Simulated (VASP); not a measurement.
Runs of VASP 6.6.1 on V. The structure is that of space group P6_3/mmc (No. 194), or close to it. The cells are those of the table. This isn't the form of V at room conditions, which is bcc.

```csv
task,level,cell,k mesh,cutoff (eV),grid for exact exchange (PRECFOCK),share of exact exchange,screening parameter,gap on the mesh (eV),pressure (GPa),moment (μB)
single point,r2SCAN,"a = 2.604, b = 2.604, c = 4.723 Å, angles 90.0, 90.0, 120.0°, 2 atoms",12 × 12 × 6,520,-,-,-,none,-2.6,0.00
single point,HSE06,"a = 2.591, b = 2.591, c = 4.632 Å, angles 90.0, 90.0, 120.0°, 2 atoms",6 × 6 × 3,400,Normal,0.25,0.2079 1/Å,none,-1.3,0.00
single point,PBEsol-based global hybrid with 25 % exact exchange,"a = 2.549, b = 2.549, c = 4.617 Å, angles 90.0, 90.0, 120.0°, 2 atoms",6 × 6 × 3,520,Normal,0.25,-,none,-0.2,(a)
relaxation of cell and atoms,PBE+D4,"relaxed from a = 2.604, b = 2.604, c = 4.723 Å, angles 90.0, 90.0, 120.0°, 2 atoms",12 × 12 × 6,600,-,-,-,none,0.1,0.00
single point,r2SCAN,"a = 2.622, b = 2.622, c = 4.755 Å, angles 90.0, 90.0, 120.0°, 2 atoms",12 × 12 × 6,520,-,-,-,none,-5.9,0.00
single point,r2SCAN,"a = 2.569, b = 2.569, c = 4.659 Å, angles 90.0, 90.0, 120.0°, 2 atoms",12 × 12 × 6,520,-,-,-,none,5.0,0.00
single point,r2SCAN,"a = 2.587, b = 2.587, c = 4.692 Å, angles 90.0, 90.0, 120.0°, 2 atoms",12 × 12 × 6,520,-,-,-,none,(b),0.00
```

Alike in all rows: potentials or basis VASP PAW PBE potentials, release 64 (V_sv); spin collinear, ferromagnetic start; smearing fermi-dirac 0.05 eV.

Problem. Fill in the values left out.

Solution. (a) 0.06; (b) 1.0.

Caveats: some runs use coarse meshes; the moments typed at the start vanished in this run; the PAW data sets were made with another functional, which shifts forces and pressure a little (at least some runs); the cell stands under tension (at least some runs); the cell stands under pressure (at least some runs).

A gap of «none» marks levels without a gap at the run's occupations.

Time and hardware: 7 timed runs behind this (inputs of 2 atoms) took 2.4 to 52 min of wall time each (median 4.8 min), on one MPI rank of various Intel Xeon processors. Among them: PBE+D4 cell relaxation, 2.4 min; r2SCAN single point (4 runs), 4.3 to 5.1 min each; HSE06 single point, 50 min. Launch command: `mpirun -np 1 vasp_std > vasp.out`. This isn't a like-for-like benchmark. The hosts were shared, so the times are rough.
